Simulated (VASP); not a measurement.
# Nb (Im-3m) in VASP: notebook

Runs on Nb. Level: PBE. Tasks: electric field gradients.

Program: VASP 6.6.1. These are calculated values, not measurements. Logs are shortened: lines on timing, memory, paths and dates and some standing lists are left out, and cuts for length are marked.

### 1 The cell of the first run

The structure is cubic, space group Im-3m (No. 229). Conventional cell: a = 3.310 Å, b = 3.310 Å, c = 3.310 Å, α = 90.00°, β = 90.00°, γ = 90.00°. Within 3.8 Å of Nb (site symmetry m-3m) lie 14 Nb at 2.87 to 3.31 Å.

### 2 Electric field gradients, PBE

Contents of INCAR:

```
  ALGO = Normal
  EDIFF = 1E-8
  ENCUT = 520
  GGA = PE
  ISIF = 2
  ISMEAR = -1
  LASPH = True
  LCHARG = False
  LEFG = True
  LREAL = False
  LWAVE = False
  NBANDS = 12
  NELM = 100
  PREC = Accurate
  SIGMA = 0.08
```

Contents of KPOINTS:

```
k-points
0
Gamma
  16 16 16
```

Contents of POSCAR:

```
Nb
1.0
   -1.6549121191      1.6549121191      1.6549121191
    1.6549121191     -1.6549121191      1.6549121191
    1.6549121191      1.6549121191     -1.6549121191
Nb
1
Direct
    0.0000000000      0.0000000000      0.0000000000
```

Potentials or basis: VASP PAW PBE potentials, release 64 (Nb_sv).

Started as:

```sh
> cat potpaw_PBE.64/Nb_sv/POTCAR > POTCAR
> mpirun -np 1 vasp_std > vasp.out
```

OUTCAR:

```text
EDIFF = 1E-8
   ENCUT = 520
   GGA = PE
   ISIF = 2
   ISMEAR = -1
   LASPH = True
   LREAL = False
   NELM = 100
   PREC = Accurate

 ion  position               nearest neighbor table
   1  0.000  0.000  0.000-

  LATTYP: Found a body centered cubic cell.
 ALAT       =     3.3098242382

  Lattice vectors:

 A1 = (  -1.6549121191,   1.6549121191,   1.6549121191)
 A2 = (   1.6549121191,  -1.6549121191,   1.6549121191)
 A3 = (   1.6549121191,   1.6549121191,  -1.6549121191)

Analysis of symmetry for initial positions (statically):
=====================================================================
 Subroutine PRICEL returns:
 Original cell was already a primitive cell.

 Routine SETGRP: Setting up the symmetry group for a
 body centered cubic supercell.

 Subroutine GETGRP returns: Found 48 space group operations
 (whereof 48 operations were pure point group operations)
 out of a pool of 48 trial point group operations.

The static configuration has the point symmetry O_h .

Analysis of symmetry for dynamics (positions and initial velocities):
=====================================================================
 Subroutine PRICEL returns:
 Original cell was already a primitive cell.

 Routine SETGRP: Setting up the symmetry group for a
 body centered cubic supercell.

 Subroutine GETGRP returns: Found 48 space group operations
 (whereof 48 operations were pure point group operations)
 out of a pool of 48 trial point group operations.

The dynamic configuration has the point symmetry O_h .

 Subroutine INISYM returns: Found 48 space group operations
 (whereof 48 operations are pure point group operations),
 and found     1 'primitive' translations

----------------------------------------------------------------------------------------

                                     Primitive cell

  volume of cell :      18.1295

  direct lattice vectors                    reciprocal lattice vectors
    -1.654912119  1.654912119  1.654912119     0.000000000  0.302130847  0.302130847
     1.654912119 -1.654912119  1.654912119     0.302130847  0.000000000  0.302130847
     1.654912119  1.654912119 -1.654912119     0.302130847  0.302130847  0.000000000

  length of vectors
     2.866391872  2.866391872  2.866391872     0.427277541  0.427277541  0.427277541

  position of ions in fractional coordinates (direct lattice)
     0.000000000  0.000000000  0.000000000

  ion indices of the primitive-cell ions
   primitive index   ion index
                 1           1

----------------------------------------------------------------------------------------

 KPOINTS: k-points

Automatic generation of k-mesh.
 Grid dimensions read from file:
 generate k-points for:   16   16   16

 Generating k-lattice:

  Cartesian coordinates                     Fractional coordinates (reciprocal lattice)
     0.000000000  0.018883178  0.018883178     0.062500000  0.000000000  0.000000000
     0.018883178  0.000000000  0.018883178     0.000000000  0.062500000  0.000000000
     0.018883178  0.018883178  0.000000000     0.000000000  0.000000000  0.062500000

  Length of vectors
     0.026704846  0.026704846  0.026704846

  Shift w.r.t. Gamma in fractional coordinates (k-lattice)
     0.000000000  0.000000000  0.000000000

 Subroutine IBZKPT returns following result:
 ===========================================

 Found    145 irreducible k-points:

 Following reciprocal coordinates:
            Coordinates               Weight
  0.000000  0.000000  0.000000      1.000000
  0.062500  0.000000  0.000000     12.000000
  0.125000  0.000000  0.000000     12.000000
  0.187500  0.000000  0.000000     12.000000
  0.250000  0.000000  0.000000     12.000000
  0.312500  0.000000  0.000000     12.000000
[... 16 lines left out ...]
  0.187500  0.187500  0.000000     24.000000
  0.250000  0.187500  0.000000     48.000000
 [... further k-points ...]
   k-points           NKPTS =    145   k-points in BZ     NKDIM =    145   number of bands    NBANDS=     12
   number of dos      NEDOS =    301   number of ions     NIONS =      1
   total plane-waves  NPLWV =  13824
   dimension x,y,z NGX =    24 NGY =   24 NGZ =   24
   dimension x,y,z NGXF=    48 NGYF=   48 NGZF=   48
   ions per type =               1
   NGX,Y,Z   is equivalent  to a cutoff of  13.92, 13.92, 13.92 a.u.
   NGXF,Y,Z  is equivalent  to a cutoff of  27.84, 27.84, 27.84 a.u.
 SYSTEM =  unknown system
   PREC   = accura    normal or accurate (medium, high low for compatibility)
   ISTART =      0    job   : 0-new  1-cont  2-samecut
   ICHARG =      2    charge: 1-file 2-atom 10-const
   ISPIN  =      1    spin polarized calculation?
   LNONCOLLINEAR =      F non collinear calculations
   LSORBIT =      F    spin-orbit coupling
   LASPH  =      T    aspherical Exc in radial PAW
   ENCUT  =  520.0 eV  38.22 Ry    6.18 a.u.   5.33  5.33  5.33*2*pi/ulx,y,z
   NELM   =    100;   NELMIN=  2; NELMDL= -5     # of ELM steps
   EDIFF  = 0.1E-07   stopping-criterion for ELM
   LREAL  =      F    real-space projection
   EDIFFG = 0.1E-06   stopping-criterion for IOM
   NSW    =      0    number of steps for IOM
   IBRION =     -1    ionic relax: 0-MD 1-quasi-New 2-CG
   NFREE  =      0    steps in history (QN), initial steepest desc. (CG)
   ISIF   =      2    stress and relaxation
   ISYM   =      2    0-nonsym 1-usesym 2-fastsym
   POTIM  = 0.5000    time-step for ionic-motion
   TEBEG  =    0.0;   TEEND  =   0.0 temperature during run
   PSTRESS=    0.0 pullay stress
   NELECT =      13.0000    total number of electrons
   NUPDOWN=      -1.0000    fix difference up-down
   EMIN   =  10.00;   EMAX   =-10.00  energy-range for DOS
   EFERMI =   0.00;   METHOD = LEGACY
   ISMEAR =    -1;   SIGMA  =   0.08  broadening in eV -4-tet -1-fermi 0-gaus
   EFERMI_NEDOS =   21; number of points for ismear=-14 and -15
   IALGO  =     38    algorithm
   IMIX   =      4    mixing-type and parameters
     AMIX     =   0.40;   BMIX     =  1.00
     AMIX_MAG =   1.60;   BMIX_MAG =  1.00
  volume/ion in A,a.u.               =      18.13       122.34
  Fermi-wavevector in a.u.,A,eV,Ry     =   1.465304  2.769023 29.213277  2.147115
  Thomas-Fermi vector in A             =   2.581177
   LORBIT       =      0    0 simple, 1 ext, 2 COOP (PROOUT), +10 PAW based schemes
   GGA     = PE    functional components
[... 5 lines left out ...]
 non-spin polarized calculation
  energy-cutoff  :      520.00
  volume of cell :       18.13
 maximum number of plane-waves:       496
 NGX is ok and might be reduce to    24
   NGX = 11   NGY = 11   NGZ = 11

 number of electron      13.0000000 magnetization

 Free energy of the ion-electron system (eV)
  ---------------------------------------------------
  ext. energy  EPLUGINS =         0.00000000
  ---------------------------------------------------
  free energy    TOTEN  =       -10.23285012 eV

  energy without entropy =      -10.20186500  energy(sigma->0) =      -10.21735756

 E-fermi :  11.1024     XC(G=0): -12.4657

 val. band max:       11.0935789834   @ k =   0.1250   0.0000   0.0000
 cond. band min:      11.1054226475   @ k =  -0.1250   0.1875   0.0625
 fundamental gap:      0.0118436640
 Fermi energy:        11.1023751326

 k-point     1 :       0.0000    0.0000    0.0000
  band No.  band energies     occupation
      1     -43.2823      2.00000
      2     -18.5936      2.00000
      3     -18.5936      2.00000
      4     -18.5936      2.00000
      5       5.1548      2.00000
      6      11.4601      0.02261
      7      11.4601      0.02261
      8      11.4601      0.02261
      9      14.3479      0.00000
     10      14.3479      0.00000
     11      25.2901      0.00000
     12      25.2901      0.00000

 k-point     2 :       0.0625    0.0000    0.0000
  band No.  band energies     occupation
      1     -43.2734      2.00000
      2     -18.6482      2.00000
      3     -18.6102      2.00000
      4     -18.5941      2.00000
      5       5.3152      2.00000
      6      11.3612      0.07575
      7      11.4365      0.03023
      8      11.6130      0.00338
      9      14.1957      0.00000
     10      14.3480      0.00000
     11      25.4216      0.00000
     12      25.5676      0.00000

 k-point     3 :       0.1250    0.0000    0.0000
  band No.  band energies     occupation
      1     -43.2479      2.00000
      2     -18.8017      2.00000
      3     -18.6571      2.00000
      4     -18.5953      2.00000
      5       5.7697      2.00000
      6      11.0936      1.05492
      7      11.3325      0.10671
      8      12.0648      0.00001
      9      13.8995      0.00000
     10      14.3588      0.00000
     11      25.7224      0.00000
     12      26.3674      0.00000

 k-point     4 :       0.1875    0.0000    0.0000
  band No.  band energies     occupation
      1     -43.2096      2.00000
      2     -19.0261      2.00000
      3     -18.7266      2.00000
      4     -18.5973      2.00000
      5       6.4263      2.00000
      6      10.7258      1.98210
      7      11.1234      0.86951
      8      12.7932      0.00000
      9      13.7465      0.00000
     10      14.4024      0.00000
     11      25.8606      0.00000
     12      27.2251      0.00000

 k-point     5 :       0.2500    0.0000    0.0000
  band No.  band energies     occupation
      1     -43.1641      2.00000
      2     -19.2834      2.00000
      3     -18.8075      2.00000
      4     -18.5996      2.00000
      5       7.0915      2.00000
      6      10.3324      1.99987
      7      10.9893      1.60880
      8      13.7567      0.00000
      9      13.8357      0.00000
     10      14.4988      0.00000
     11      25.4142      0.00000
     12      26.9557      0.00000
[... 228 lines left out ...]
      1     -43.0432      2.00000
      2     -19.8208      2.00000
      3     -19.0619      2.00000
      4     -18.6746      2.00000
      5       7.8725      2.00000
      6       9.6119      2.00000
      7      11.9747      0.00004
      8      14.1999      0.00000
      9      15.2974      0.00000
     10      17.8580      0.00000
     11      22.9226      0.00000
     12      23.8070      0.00000

 k-point    22 :       0.4375    0.1250    0.0000
  band No.  band energies     occupation
      1     -43.0346      2.00000
      2     -19.8587      2.00000
      3     -19.0822      2.00000
      4     -18.6756      2.00000
      5       7.8236      2.00000
      6       9.5634      2.00000
      7      12.2629      0.00000
      8      14.2153      0.00000
      9      15.4360      0.00000
     10      18.2770      0.00000
     11      22.5065      0.00000
     12      23.5113      0.00000

 k-point    23 :       0.1875    0.1875    0.0000
  band No.  band energies     occupation
      1     -43.1075      2.00000
      2     -19.5043      2.00000
      3     -18.9132      2.00000
      4     -18.6911      2.00000
      5       8.0714      2.00000
      6      10.0415      2.00000
      7      10.4386      1.99950
      8      13.5581      0.00000
      9      14.9915      0.00000
     10      15.6409      0.00000
     11      25.0929      0.00000
     12      26.4491      0.00000

 k-point    24 :       0.2500    0.1875    0.0000
  band No.  band energies     occupation
      1     -43.0712      2.00000
      2     -19.6370      2.00000
      3     -19.0240      2.00000
      4     -18.7089      2.00000
      5       8.3769      2.00000
      6       9.8175      2.00000
      7      10.6610      1.99200
      8      13.7810      0.00000
      9      15.1067      0.00000
     10      16.9610      0.00000
     11      24.0658      0.00000
     12      25.6721      0.00000

 [... further k-points ...]

------------------------ aborting loop because EDIFF is reached ----------------------------------------

  FORCE on cell =-STRESS in cart. coord.  units (eV):
  Direction    XX          YY          ZZ          XY          YZ          ZX
  --------------------------------------------------------------------------------------
  -------------------------------------------------------------------------------------
  Total       -0.0368046     -0.0368046     -0.0368046      0.0000000      0.0000000     -0.0000000
  in kB       -3.2525815     -3.2525815     -3.2525815      0.0000000      0.0000000     -0.0000000
  external PRESSURE =      -3.2525815 kB  Pullay stress =       0.0000000 kB

 VOLUME and BASIS-vectors are now :
 -----------------------------------------------------------------------------
  energy-cutoff  :      520.00
  volume of cell :       18.13
      direct lattice vectors                 reciprocal lattice vectors
    -1.654912119  1.654912119  1.654912119     0.000000000  0.302130847  0.302130847
     1.654912119 -1.654912119  1.654912119     0.302130847  0.000000000  0.302130847
     1.654912119  1.654912119 -1.654912119     0.302130847  0.302130847  0.000000000

 POSITION                                       TOTAL-FORCE (eV/Angst)
 -----------------------------------------------------------------------------------
      0.00000      0.00000      0.00000        -0.000000      0.000000     -0.000000
 -----------------------------------------------------------------------------------
    total drift:                                0.000000      0.000000      0.000000

  FREE ENERGIE OF THE ION-ELECTRON SYSTEM (eV)
  ---------------------------------------------------
  free  energy   TOTEN  =       -10.2328501172 eV

  energy  without entropy=      -10.2018649962  energy(sigma->0) =      -10.21735756

 Electric field gradients (V/A^2)
---------------------------------------------------------------------
 ion       V_xx      V_yy      V_zz      V_xy      V_xz      V_yz
---------------------------------------------------------------------
   1       0.000    -0.000     0.000    -0.000    -0.000    -0.000
---------------------------------------------------------------------

 Electric field gradients after diagonalization (V/A^2)
 (convention: |V_zz| > |V_xx| > |V_yy|)
----------------------------------------------------------------------
 ion       V_xx      V_yy      V_zz     asymmetry (V_yy - V_xx)/ V_zz
----------------------------------------------------------------------
   1       0.000     0.000    -0.000       0.000
----------------------------------------------------------------------

           NMR quadrupolar parameters

 Cq : quadrupolar parameter    Cq=e*Q*V_zz/h
 eta: asymmetry parameters     (V_yy - V_xx)/ V_zz
 Q  : nuclear electric quadrupole moment in mb (millibarn)
----------------------------------------------------------------------
 ion       Cq(MHz)       eta       Q (mb)
----------------------------------------------------------------------
   1      -0.000       0.000       1.000
----------------------------------------------------------------------
```

Wall time 12 s (1 thread of Intel Xeon 6975P-C (Granite Rapids), shared host); peak memory 0.15 GiB.

Results:

```yaml
Free_energy: -10.2329 eV
Pressure: -0.3 GPa
```

Caveat: without QUAD_EFG the Cq values of the log hold for a quadrupole moment of 1 mb, not for the nuclei.

### 3 Electric field gradients, PBE (volume scaled by 1.02)

Contents of INCAR:

```
SYSTEM = Nb
ALGO = Normal
EDIFF = 1E-8
ENCUT = 520
GGA = PE
ISIF = 2
ISMEAR = -1
LASPH = .TRUE.
LCHARG = .FALSE.
LEFG = .TRUE.
LREAL = .FALSE.
LWAVE = .FALSE.
NBANDS = 12
NELM = 100
PREC = Accurate
SIGMA = 0.08
```

Contents of KPOINTS:

```
k-points
0
G
  16 16 16
  0 0 0
```

Contents of POSCAR:

```
Nb
1.0
   -1.6658721214      1.6658721214      1.6658721214
    1.6658721214     -1.6658721214      1.6658721214
    1.6658721214      1.6658721214     -1.6658721214
Nb
1
Direct
    0.0000000000      0.0000000000      0.0000000000
```

Potentials or basis: VASP PAW PBE potentials, release 64 (Nb_sv).

Started as:

```sh
> cat potpaw_PBE.64/Nb_sv/POTCAR > POTCAR
> mpirun -np 1 vasp_std > vasp.out
```

OUTCAR:

```text
SYSTEM = Nb
   EDIFF = 1E-8
   ENCUT = 520
   GGA = PE
   ISIF = 2
   ISMEAR = -1
   LASPH = .TRUE.
   LREAL = .FALSE.
   NELM = 100
   PREC = Accurate

 ion  position               nearest neighbor table
   1  0.000  0.000  0.000-

  LATTYP: Found a body centered cubic cell.
 ALAT       =     3.3317442428

  Lattice vectors:

 A1 = (  -1.6658721214,   1.6658721214,   1.6658721214)
 A2 = (   1.6658721214,  -1.6658721214,   1.6658721214)
 A3 = (   1.6658721214,   1.6658721214,  -1.6658721214)

Analysis of symmetry for initial positions (statically):
=====================================================================
 Subroutine PRICEL returns:
 Original cell was already a primitive cell.

 Routine SETGRP: Setting up the symmetry group for a
 body centered cubic supercell.

 Subroutine GETGRP returns: Found 48 space group operations
 (whereof 48 operations were pure point group operations)
[... 540 lines left out ...]

 VOLUME and BASIS-vectors are now :
 -----------------------------------------------------------------------------
  energy-cutoff  :      520.00
  volume of cell :       18.49
      direct lattice vectors                 reciprocal lattice vectors
    -1.665872121  1.665872121  1.665872121     0.000000000  0.300143086  0.300143086
     1.665872121 -1.665872121  1.665872121     0.300143086  0.000000000  0.300143086
     1.665872121  1.665872121 -1.665872121     0.300143086  0.300143086  0.000000000

 POSITION                                       TOTAL-FORCE (eV/Angst)
 -----------------------------------------------------------------------------------
      0.00000      0.00000      0.00000         0.000000     -0.000000     -0.000000
 -----------------------------------------------------------------------------------
    total drift:                                0.000000      0.000000      0.000000

  FREE ENERGIE OF THE ION-ELECTRON SYSTEM (eV)
  ---------------------------------------------------
  free  energy   TOTEN  =       -10.2286664005 eV

  energy  without entropy=      -10.1967074895  energy(sigma->0) =      -10.21268695

 Electric field gradients (V/A^2)
---------------------------------------------------------------------
 ion       V_xx      V_yy      V_zz      V_xy      V_xz      V_yz
---------------------------------------------------------------------
   1       0.000    -0.000     0.000    -0.000    -0.000    -0.000
---------------------------------------------------------------------

 Electric field gradients after diagonalization (V/A^2)
 (convention: |V_zz| > |V_xx| > |V_yy|)
----------------------------------------------------------------------
 ion       V_xx      V_yy      V_zz     asymmetry (V_yy - V_xx)/ V_zz
----------------------------------------------------------------------
   1       0.000     0.000    -0.000       0.000
----------------------------------------------------------------------

           NMR quadrupolar parameters

 Cq : quadrupolar parameter    Cq=e*Q*V_zz/h
 eta: asymmetry parameters     (V_yy - V_xx)/ V_zz
 Q  : nuclear electric quadrupole moment in mb (millibarn)
----------------------------------------------------------------------
 ion       Cq(MHz)       eta       Q (mb)
----------------------------------------------------------------------
   1      -0.000       0.000       1.000
----------------------------------------------------------------------
```

Wall time 12 s (1 thread of Intel Xeon 6975P-C (Granite Rapids), shared host); peak memory 0.15 GiB.

What came out:

```yaml
Free_energy: -10.2287 eV
Pressure: -3.5 GPa
```

Caveat: without QUAD_EFG the Cq values of the log hold for a quadrupole moment of 1 mb, not for the nuclei.
